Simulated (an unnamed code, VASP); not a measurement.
## Ir: VASP beside the unnamed code

File INCAR:

```
PREC = Accurate
ENCUT = 560
EDIFF = 1E-6
ISMEAR = 0
SIGMA = 0.15
LREAL = F
LASPH = T
NELM = 120
ALGO = Normal
ISIF = 2
LWAVE = F
LCHARG = F
GGA = PS
NBANDS = 14
GGA_COMPAT = F
```

Contents of KPOINTS:

```
Automatic mesh
0
Gamma
  22 22 22
```

Contents of POSCAR:

```
Ir
1.0
    0.0000000000      1.9197000000      1.8717075000
    1.9197000000      0.0000000000      1.8717075000
    1.9197000000      1.9197000000      0.0000000000
Ir
1
Direct
    0.0000000000      0.0000000000      0.0000000000
```

Input for the unnamed code:

```yaml
crystal:
  lattice:
    - [0.0, 1.9197, 1.8717075]
    - [1.9197, 0.0, 1.8717075]
    - [1.9197, 1.9197, 0.0]
  atoms:
    - { symbol: Ir, position: [0.0, 0.0, 0.0] }
basis:
  ecutwfc: 420
kpoints:
  mp_grid: { grid: [22, 22, 22] }
hamiltonian:
  xc: pbesol
scf:
  occupations: { method: gaussian, width: 0.15 }
output:
  forces: true
  stress: true
  eigenvalues: true
```

Change from the starting cell: strain +0.000 along x and y, -0.025 along z, atoms carried along.

Alike in both runs: task single point; functional PBEsol; k mesh 22 × 22 × 22; occupations gaussian, width 0.15 eV; no spin polarisation.

```csv
,VASP,unnamed code
version,VASP 6.6.1,unnamed code
potentials or method,"VASP PAW PBE potentials, release 64 (Ir_sv_GW)","scalar-relativistic, plane waves, PAW"
plane-wave cutoff (eV),560,420
valence electrons in the cell,17,17
```

VASP gave:

| Property | Result |
| --- | --- |
| gap on the k mesh at the Fermi level (eV) | none |
| pressure (GPa) | 5.7 |
| traceless stress, the component that is largest in VASP (GPa) | 6.65 |

**Question.** What did the unnamed code give for the same quantities?

**Answer.** gap on the k mesh at the Fermi level (eV): none; pressure (GPa): 7.7; traceless stress, the component that is largest in VASP (GPa): 6.67.

VASP's potentials were made for PBE, not for PBEsol. A gap of «none» marks a metal or a gap that the smearing closes. With one functional, cell and mesh, what is left measures potentials, basis and numerics.

Neither program's run includes spin-orbit coupling.

Time and hardware:

- unnamed code: 8.6 s of wall time on 1 thread of an Intel Xeon Platinum 8259CL (Skylake/Cascade Lake), started by `dft run input.yaml --threads 1 --pin off --max-ram 2560MiB --backend cpu --events-out ev --progress --plain --runs-dir out`.

Each run was timed once on a shared host, so it is rough. A run may also have computed things that aren't shown. The unnamed code was a development build. These times show the scale of the cost.
